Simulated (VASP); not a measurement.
# VN2 (I4/mcm) in VASP: further runs

The runs below take VN2 through single point, with PBE.

All numbers are computed with VASP 6.6.1; they aren't measurements. Logs are shortened: lines on timing, memory, paths and dates and some standing lists are left out, and cuts for length are marked.

**1. The cell of the first run**

The structure is tetragonal, space group I4/mcm (No. 140). Conventional cell: a = 4.522 Å, b = 4.522 Å, c = 4.968 Å, α = 90.00°, β = 90.00°, γ = 90.00°. Within 2.9 Å of V (site symmetry 422) lie 8 N at 2.20 Å and 2 V at 2.48 Å. N (site symmetry m2m) has 1 N at 1.45 Å within 1.9 Å.

**2. Single point, PBE (strain +0.050 along x and y, +0.000 along z)**

Contents of INCAR:

```
ALGO = Fast ; EDIFF = 1E-6
ENCUT = 520 ; GGA = PE
ISIF = 2 ; ISMEAR = 0
LASPH = T ; LCHARG = T
LELF = T ; LREAL = F
LVHAR = T ; LWAVE = F
NBANDS = 32 ; NELM = 80
PREC = Accurate ; SIGMA = 0.15
```

Contents of KPOINTS:

```
k-points
0
Gamma
  16 16 16
```

Contents of POSCAR:

```
VN2
1.0
   -2.2610164389      2.2610164389      2.4842410755
    2.2610164389     -2.2610164389      2.4842410755
    2.2610164389      2.2610164389     -2.4842410755
V N
2 4
Direct
    0.2500000000      0.2500000000      0.0000000000
    0.7500000000      0.7500000000      0.0000000000
    0.1135731475      0.6135731475      0.7271462950
    0.6135731475      0.8864268525      0.5000000000
    0.8864268525      0.3864268525      0.2728537050
    0.3864268525      0.1135731475      0.5000000000
```

Potentials or basis: VASP PAW PBE potentials, release 64 (V_sv, N).

Command:

```sh
cat potpaw_PBE.64/V_sv/POTCAR potpaw_PBE.64/N/POTCAR > POTCAR
mpirun -np 1 vasp_std > vasp.out
```

OUTCAR:

```text
EDIFF = 1E-6
   ENCUT = 520
   GGA = PE
   ISIF = 2
   ISMEAR = 0
   LASPH = T
   LREAL = F
   NELM = 80
   PREC = Accurate

 ion  position               nearest neighbor table
   1  0.250  0.250  0.000-   5 2.20   4 2.20   3 2.20   5 2.20   6 2.20   6 2.20   3 2.20   4 2.20
                             2 2.48   2 2.48
   2  0.750  0.750  0.000-   6 2.20   5 2.20   3 2.20   4 2.20   5 2.20   4 2.20   6 2.20   3 2.20
                             1 2.48   1 2.48
   3  0.114  0.614  0.727-   5 1.45   1 2.20   1 2.20   2 2.20   2 2.20
   4  0.614  0.886  0.500-   6 1.45   2 2.20   1 2.20   2 2.20   1 2.20
   5  0.886  0.386  0.273-   3 1.45   2 2.20   1 2.20   2 2.20   1 2.20
   6  0.386  0.114  0.500-   4 1.45   1 2.20   2 2.20   1 2.20   2 2.20

  LATTYP: Found a body centered tetragonal cell.
 ALAT       =     4.5220328778
 C/A-ratio  =     1.0987275602

  Lattice vectors:

 A1 = (  -2.2610164389,   2.2610164389,   2.4842410755)
 A2 = (   2.2610164389,  -2.2610164389,   2.4842410755)
 A3 = (   2.2610164389,   2.2610164389,  -2.4842410755)

Analysis of symmetry for initial positions (statically):
=====================================================================
 Subroutine PRICEL returns:
 Original cell was already a primitive cell.

 Routine SETGRP: Setting up the symmetry group for a
 body centered tetragonal supercell.

 Subroutine GETGRP returns: Found 16 space group operations
 (whereof  8 operations were pure point group operations)
 out of a pool of 16 trial point group operations.

The static configuration has the point symmetry C_4h.
 The point group associated with its full space group is D_4h.

Analysis of symmetry for dynamics (positions and initial velocities):
=====================================================================
 Subroutine PRICEL returns:
 Original cell was already a primitive cell.

 Routine SETGRP: Setting up the symmetry group for a
 body centered tetragonal supercell.

 Subroutine GETGRP returns: Found 16 space group operations
 (whereof  8 operations were pure point group operations)
 out of a pool of 16 trial point group operations.

The dynamic configuration has the point symmetry C_4h.
 The point group associated with its full space group is D_4h.

 Subroutine INISYM returns: Found 16 space group operations
 (whereof  8 operations are pure point group operations),
 and found     1 'primitive' translations

----------------------------------------------------------------------------------------

[... 99 lines left out ...]
   NELM   =     80;   NELMIN=  2; NELMDL= -5     # of ELM steps
   EDIFF  = 0.1E-05   stopping-criterion for ELM
   LREAL  =      F    real-space projection
   EDIFFG = 0.1E-04   stopping-criterion for IOM
   NSW    =      0    number of steps for IOM
   IBRION =     -1    ionic relax: 0-MD 1-quasi-New 2-CG
   NFREE  =      0    steps in history (QN), initial steepest desc. (CG)
   ISIF   =      2    stress and relaxation
   ISYM   =      2    0-nonsym 1-usesym 2-fastsym
   POTIM  = 0.5000    time-step for ionic-motion
   TEBEG  =    0.0;   TEEND  =   0.0 temperature during run
   PSTRESS=    0.0 pullay stress
   NELECT =      46.0000    total number of electrons
   NUPDOWN=      -1.0000    fix difference up-down
   EMIN   =  10.00;   EMAX   =-10.00  energy-range for DOS
   EFERMI =   0.00;   METHOD = LEGACY
   ISMEAR =     0;   SIGMA  =   0.15  broadening in eV -4-tet -1-fermi 0-gaus
   EFERMI_NEDOS =   21; number of points for ismear=-14 and -15
   IALGO  =     68    algorithm
   IMIX   =      4    mixing-type and parameters
     AMIX     =   0.40;   BMIX     =  1.00
     AMIX_MAG =   1.60;   BMIX_MAG =  1.00
  volume/ion in A,a.u.               =       8.47        57.14
  Fermi-wavevector in a.u.,A,eV,Ry     =   1.583824  2.992994 34.130214  2.508500
  Thomas-Fermi vector in A             =   2.683536
   LORBIT       =      0    0 simple, 1 ext, 2 COOP (PROOUT), +10 PAW based schemes
   GGA     = PE    functional components
   LHFCALC =     F    Hartree Fock is set to
   AEXX    =    0.0000 exact exchange contribution
   IVDW    =     0    specifies the selected vdW correction
   LEPSILON=     F    determine dielectric tensor
   LRPA    =     F    only Hartree local field effects (RPA)
 non-spin polarized calculation
 RMM-DIIS sequential band-by-band and
 Gauss-broadening in eV      SIGMA  =   0.15
  energy-cutoff  :      520.00
  volume of cell :       50.80
 maximum number of plane-waves:      1391
   NGX = 15   NGY = 15   NGZ = 15

 number of electron      45.9999982 magnetization

 Free energy of the ion-electron system (eV)
  ---------------------------------------------------
  ext. energy  EPLUGINS =         0.00000000
  ---------------------------------------------------
  free energy    TOTEN  =       -52.80290392 eV

  energy without entropy =      -52.78038377  energy(sigma->0) =      -52.79164384

 E-fermi :   9.7668     XC(G=0): -13.1079

 val. band max:        9.7599076131   @ k =   0.5000   0.3125   0.0625
 cond. band min:       9.7703987515   @ k =   0.4375   0.3750   0.0625
 fundamental gap:      0.0104911384
 Fermi energy:         9.7668279052

 k-point     1 :       0.0000    0.0000    0.0000
  band No.  band energies     occupation
      1     -55.7279      2.00000
      2     -55.5810      2.00000
      3     -29.7796      2.00000
      4     -29.5707      2.00000
      5     -29.5707      2.00000
      6     -29.5305      2.00000
[... 829 lines left out ...]
     31      11.8571      0.00000
     32      13.8218      0.00000

 [... further k-points ...]
[... 5 lines left out ...]
  --------------------------------------------------------------------------------------
  -------------------------------------------------------------------------------------
  Total      -11.4434920    -11.4434920     -2.3485255      0.0000000      0.0000000      0.0000000
  in kB     -360.9175364   -360.9175364    -74.0704004      0.0000000      0.0000000      0.0000000
  external PRESSURE =    -265.3018244 kB  Pullay stress =       0.0000000 kB

 VOLUME and BASIS-vectors are now :
 -----------------------------------------------------------------------------
  energy-cutoff  :      520.00
  volume of cell :       50.80
      direct lattice vectors                 reciprocal lattice vectors
    -2.261016439  2.261016439  2.484241075     0.000000000  0.221139480  0.201268711
     2.261016439 -2.261016439  2.484241075     0.221139480  0.000000000  0.201268711
     2.261016439  2.261016439 -2.484241075     0.221139480  0.221139480  0.000000000

 POSITION                                       TOTAL-FORCE (eV/Angst)
 -----------------------------------------------------------------------------------
      0.00000      0.00000      1.24212         0.000000      0.000000      0.000000
      0.00000      0.00000      3.72636         0.000000      0.000000      0.000000
      2.77460      0.51358     -0.00000        -0.496654     -0.496654      0.000000
      1.74743      0.51358      2.48424         0.496654     -0.496654      0.000000
     -0.51358      1.74743      2.48424         0.496654      0.496654     -0.000000
      0.51358      1.74743      0.00000        -0.496654      0.496654      0.000000
 -----------------------------------------------------------------------------------
    total drift:                                0.000000     -0.000000      0.000000

  FREE ENERGIE OF THE ION-ELECTRON SYSTEM (eV)
  ---------------------------------------------------
  free  energy   TOTEN  =       -52.8029039201 eV

  energy  without entropy=      -52.7803837682  energy(sigma->0) =      -52.79164384
```

OSZICAR:

```text
N       E                     dE             d eps       ncg     rms          rms(c)
DAV:   1     0.565821703705E+03    0.56582E+03   -0.26373E+04 22472   0.160E+03
DAV:   2    -0.218545643007E+02   -0.58768E+03   -0.54746E+03 25008   0.502E+02
DAV:   3    -0.644373623302E+02   -0.42583E+02   -0.41445E+02 24848   0.140E+02
DAV:   4    -0.654514138319E+02   -0.10141E+01   -0.10025E+01 29896   0.202E+01
DAV:   5    -0.654678370025E+02   -0.16423E-01   -0.16385E-01 25592   0.238E+00    0.360E+01
RMM:   6    -0.628986403093E+02    0.25692E+01   -0.80327E+01 26973   0.554E+01    0.291E+01
RMM:   7    -0.538644861960E+02    0.90342E+01   -0.16552E+01 22395   0.301E+01    0.143E+01
RMM:   8    -0.527632239854E+02    0.11013E+01   -0.19767E+00 24615   0.102E+01    0.240E+00
RMM:   9    -0.527942487391E+02   -0.31025E-01   -0.53161E-01 29597   0.317E+00    0.867E-01
RMM:  10    -0.528021006128E+02   -0.78519E-02   -0.97984E-02 33432   0.155E+00    0.365E-01
RMM:  11    -0.528027592552E+02   -0.65864E-03   -0.16259E-02 30956   0.716E-01    0.118E-01
RMM:  12    -0.528028627251E+02   -0.10347E-03   -0.25257E-03 31509   0.255E-01    0.425E-02
RMM:  13    -0.528028977199E+02   -0.34995E-04   -0.48450E-04 33569   0.110E-01    0.992E-03
RMM:  14    -0.528029030600E+02   -0.53402E-05   -0.88157E-05 29933   0.528E-02    0.142E-02
RMM:  15    -0.528029039783E+02   -0.91822E-06   -0.19900E-05 30018   0.266E-02    0.445E-03
RMM:  16    -0.528029039201E+02    0.58199E-07   -0.50111E-06 24073   0.126E-02
   1 F= -.52802904E+02 E0= -.52791644E+02  d E =-.225202E-01
```

stdout:

```text
POSCAR found type information on POSCAR V N
 POSCAR found :  2 types and       6 ions
 scaLAPACK will be used
 LDA part: xc-table for (Slater+PW92), standard interpolation
 POSCAR, INCAR and KPOINTS ok, starting setup
 FFT: planning ... GRIDC
 FFT: planning ... GRID_SOFT
 FFT: planning ... GRID
 WAVECAR not read
 entering main loop
```

Run time: 16 min. Hardware: 1 thread of Oxide Virtual Turin-like, shared host; peak memory 0.48 GiB.

What came out:

```
Free energy            : -52.8029 eV
Pressure               : -26.5 GPa
Largest force          : 0.702 eV/Å
Band gap on the k mesh : zero (bands 23 and 24 overlap by 0.43 eV)
```

Forces in eV/Å, atoms in the order of the input:
```
V    0.000  0.000  0.000
V    0.000  0.000  0.000
N   -0.497 -0.497  0.000
N    0.497 -0.497  0.000
N    0.497  0.497  0.000
N   -0.497  0.497  0.000
```

Levels at points of the mesh, in eV from the Fermi level:
```
           k point  band 21  band 22  band 23  band 24  band 25  band 26
(0.00, 0.00, 0.00)    -2.54    -2.14    -2.14     0.69     1.12     1.12
(0.50, 0.00, 0.00)    -2.52    -2.52     0.17     0.17     0.68     0.68
(0.50, 0.50, 0.00)    -2.33    -2.28    -1.27    -0.11     0.99     1.02
(0.50, 0.50, 0.50)    -1.38    -0.53    -0.32     0.10     0.15     0.43
```

Caveat: the cell differs from its parent crystal (strain +0.050 along x and y, +0.000 along z); the stress differs along the axes, from -36 to -7 GPa; the run has no spin polarisation.

**3. Single point, PBE (strain +0.025 along x and y, +0.050 along z)**

Contents of INCAR:

```
SYSTEM = VN2
PREC = Accurate
ENCUT = 520
EDIFF = 1E-7
ISMEAR = 0
SIGMA = 0.15
LREAL = .False.
LASPH = .True.
NELM = 60
ALGO = Fast
ISIF = 2
LWAVE = .False.
LCHARG = .True.
GGA = PE
LELF = .True.
LVHAR = .True.
NBANDS = 32
```

Contents of KPOINTS:

```
regular mesh
0
Gamma
  16 16 16
  0 0 0
```

POSCAR: that of step 2 with these lines changed.

```diff
@@ -2,5 +2,5 @@
 1.0
-   -2.2610164389      2.2610164389      2.4842410755
-    2.2610164389     -2.2610164389      2.4842410755
-    2.2610164389      2.2610164389     -2.4842410755
+   -2.2071827141      2.2071827141      2.6084531293
+    2.2071827141     -2.2071827141      2.6084531293
+    2.2071827141      2.2071827141     -2.6084531293
 V N
```

Potentials or basis: VASP PAW PBE potentials, release 64 (V_sv, N).

Command:

```sh
cat potpaw_PBE.64/V_sv/POTCAR potpaw_PBE.64/N/POTCAR > POTCAR
mpirun -np 1 vasp_std > vasp.out
```

OUTCAR:

```text
SYSTEM = VN2
   PREC = Accurate
   ENCUT = 520
   EDIFF = 1E-7
   ISMEAR = 0
   LREAL = .False.
   LASPH = .True.
   NELM = 60
   ISIF = 2
   GGA = PE

 ion  position               nearest neighbor table
   1  0.250  0.250  0.000-   5 2.21   4 2.21   3 2.21   5 2.21   6 2.21   6 2.21   3 2.21   4 2.21
                             2 2.61   2 2.61
   2  0.750  0.750  0.000-   6 2.21   5 2.21   3 2.21   4 2.21   5 2.21   4 2.21   6 2.21   3 2.21
                             1 2.61   1 2.61
   3  0.114  0.614  0.727-   5 1.42   1 2.21   1 2.21   2 2.21   2 2.21
   4  0.614  0.886  0.500-   6 1.42   2 2.21   1 2.21   2 2.21   1 2.21
   5  0.886  0.386  0.273-   3 1.42   2 2.21   1 2.21   2 2.21   1 2.21
[... 1052 lines left out ...]
  Total       -7.3855201     -7.3855201     -8.7234475      0.0000000      0.0000000      0.0000000
  in kB     -232.7941502   -232.7941502   -274.9660880      0.0000000      0.0000000      0.0000000
  external PRESSURE =    -246.8514628 kB  Pullay stress =       0.0000000 kB

 VOLUME and BASIS-vectors are now :
 -----------------------------------------------------------------------------
  energy-cutoff  :      520.00
  volume of cell :       50.83
      direct lattice vectors                 reciprocal lattice vectors
    -2.207182714  2.207182714  2.608453129     0.000000000  0.226533126  0.191684487
     2.207182714 -2.207182714  2.608453129     0.226533126  0.000000000  0.191684487
     2.207182714  2.207182714 -2.608453129     0.226533126  0.226533126  0.000000000

 POSITION                                       TOTAL-FORCE (eV/Angst)
 -----------------------------------------------------------------------------------
      0.00000      0.00000      1.30423         0.000000      0.000000     -0.000000
      0.00000      0.00000      3.91268         0.000000     -0.000000     -0.000000
      2.70854      0.50135      0.00000        -0.437337     -0.437337     -0.000000
      1.70583      0.50135      2.60845         0.437337     -0.437337      0.000000
     -0.50135      1.70583      2.60845         0.437337      0.437337      0.000000
      0.50135      1.70583      0.00000        -0.437337      0.437337     -0.000000
 -----------------------------------------------------------------------------------
    total drift:                                0.000000     -0.000000      0.000000

  FREE ENERGIE OF THE ION-ELECTRON SYSTEM (eV)
  ---------------------------------------------------
  free  energy   TOTEN  =       -52.9654523790 eV

  energy  without entropy=      -52.9278923808  energy(sigma->0) =      -52.94667238
```

OSZICAR:

```text
N       E                     dE             d eps       ncg     rms          rms(c)
DAV:   1     0.567842532123E+03    0.56784E+03   -0.26413E+04 22440   0.160E+03
DAV:   2    -0.215537675989E+02   -0.58940E+03   -0.54953E+03 24864   0.503E+02
DAV:   3    -0.650451473203E+02   -0.43491E+02   -0.42216E+02 25328   0.141E+02
DAV:   4    -0.660912682455E+02   -0.10461E+01   -0.10369E+01 28640   0.203E+01
DAV:   5    -0.661105991878E+02   -0.19331E-01   -0.19310E-01 26112   0.254E+00    0.355E+01
RMM:   6    -0.631087933850E+02    0.30018E+01   -0.80759E+01 26344   0.558E+01    0.290E+01
RMM:   7    -0.540370166717E+02    0.90718E+01   -0.15856E+01 22345   0.300E+01    0.140E+01
RMM:   8    -0.529349700174E+02    0.11020E+01   -0.18439E+00 24722   0.966E+00    0.269E+00
RMM:   9    -0.529580390259E+02   -0.23069E-01   -0.50081E-01 29181   0.302E+00    0.856E-01
RMM:  10    -0.529649398411E+02   -0.69008E-02   -0.90888E-02 32836   0.147E+00    0.378E-01
RMM:  11    -0.529652897182E+02   -0.34988E-03   -0.14563E-02 29821   0.732E-01    0.116E-01
RMM:  12    -0.529654130516E+02   -0.12333E-03   -0.25474E-03 31176   0.265E-01    0.436E-02
RMM:  13    -0.529654447783E+02   -0.31727E-04   -0.46183E-04 32821   0.107E-01    0.106E-02
RMM:  14    -0.529654524041E+02   -0.76258E-05   -0.88335E-05 30326   0.518E-02    0.146E-02
RMM:  15    -0.529654514241E+02    0.98009E-06   -0.17564E-05 27656   0.280E-02    0.299E-03
RMM:  16    -0.529654522199E+02   -0.79583E-06   -0.68698E-06 32548   0.138E-02    0.355E-03
RMM:  17    -0.529654524077E+02   -0.18782E-06   -0.10258E-06 26900   0.644E-03    0.822E-04
RMM:  18    -0.529654523790E+02    0.28679E-07   -0.22209E-07 18605   0.287E-03
   1 F= -.52965452E+02 E0= -.52946672E+02  d E =-.375600E-01
```

stdout:

```text
POSCAR found type information on POSCAR V N
 POSCAR found :  2 types and       6 ions
 scaLAPACK will be used
 LDA part: xc-table for (Slater+PW92), standard interpolation
 POSCAR, INCAR and KPOINTS ok, starting setup
 FFT: planning ... GRIDC
 FFT: planning ... GRID_SOFT
 FFT: planning ... GRID
 WAVECAR not read
 entering main loop
```

Wall time 18 min (1 thread of Oxide Virtual Turin-like, shared host); peak memory 0.48 GiB.

What came out:

- Free energy: -52.9655 eV
- Pressure: -24.7 GPa
- Largest force: 0.618 eV/Å
- Band gap on the k mesh: zero (bands 23 and 24 overlap by 0.31 eV)

Forces on the atoms (eV/Å):
```
V    0.000  0.000  0.000
V    0.000  0.000  0.000
N   -0.437 -0.437  0.000
N    0.437 -0.437  0.000
N    0.437  0.437  0.000
N   -0.437  0.437  0.000
```

Levels at points of the mesh, in eV from the Fermi level:
```
           k point  band 19  band 20  band 21  band 22  band 23  band 24  band 25  band 26  band 27  band 28
(0.00, 0.00, 0.00)    -3.11    -2.48    -2.25    -2.25    -2.15     0.69     0.80     0.80     0.98     1.61
(0.50, 0.00, 0.00)    -2.94    -2.94    -2.74    -2.74     0.17     0.17     0.63     0.63     0.84     0.84
(0.50, 0.50, 0.00)    -4.39    -4.17    -2.37    -2.18    -1.08     0.03     0.66     0.99     1.49     1.87
(0.50, 0.50, 0.50)    -4.26    -1.92    -1.92    -0.22    -0.15    -0.07     0.05     0.06     1.66     1.66
```

Caveat: the cell differs from its parent crystal (strain +0.025 along x and y, +0.050 along z); the cell stands under tension; the run has no spin polarisation.
